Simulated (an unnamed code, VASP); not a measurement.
**One calculation of Rh, two programs**

```
CELL_PARAMETERS angstrom
0.00000 1.94909 1.80647
1.94909 0.00000 1.80647
1.94909 1.94909 0.00000
ATOMIC_POSITIONS crystal
Rh 0.00000 0.00000 0.00000
```

Change from the starting cell: strain +0.025 along x and y, -0.050 along z, atoms carried along.

Alike in both runs: task single point; functional PBE; k mesh 22 × 22 × 22; occupations gaussian, width 0.15 eV; no spin polarisation.

```csv
,VASP,unnamed code
version,VASP 6.6.1,unnamed code
potentials or method,"VASP PAW PBE potentials, release 64 (Rh_pv)","scalar-relativistic, plane waves, PAW"
plane-wave cutoff (eV),520,420
valence electrons in the cell,15,17
```

VASP gave:

```
gap on the k mesh at the Fermi level (eV)                     : none
pressure (GPa)                                                : 7.2
traceless stress, the component that is largest in VASP (GPa) : 11.29
```

Task: What did the unnamed code give for the same quantities?

Result: gap on the k mesh at the Fermi level (eV): none; pressure (GPa): 7.2; traceless stress, the component that is largest in VASP (GPa): 11.32.

A gap of «none» marks a metal or a gap that the smearing closes. VASP's potentials hold 15 valence electrons a cell and the unnamed code's 17, so a difference there can come from the potentials and not from the codes.

Cost of the runs:

|  | VASP | unnamed code |
| --- | --- | --- |
| wall time | not given | 5.2 s |
| run on | 1 core | 1 thread |
| processor | Intel Xeon 6975P-C (Granite Rapids) | Intel Xeon Platinum 8488C (Sapphire Rapids) |
| launch command | `mpirun -np 1 vasp_std > vasp.out` | `dft run input.yaml --threads 1 --pin off --max-ram 2560MiB --backend cpu --events-out ev --progress --plain --runs-dir out` |

Each time is that of a single run on a shared host, so it is rough. A run may also have computed things that aren't shown. The unnamed code was a development build.
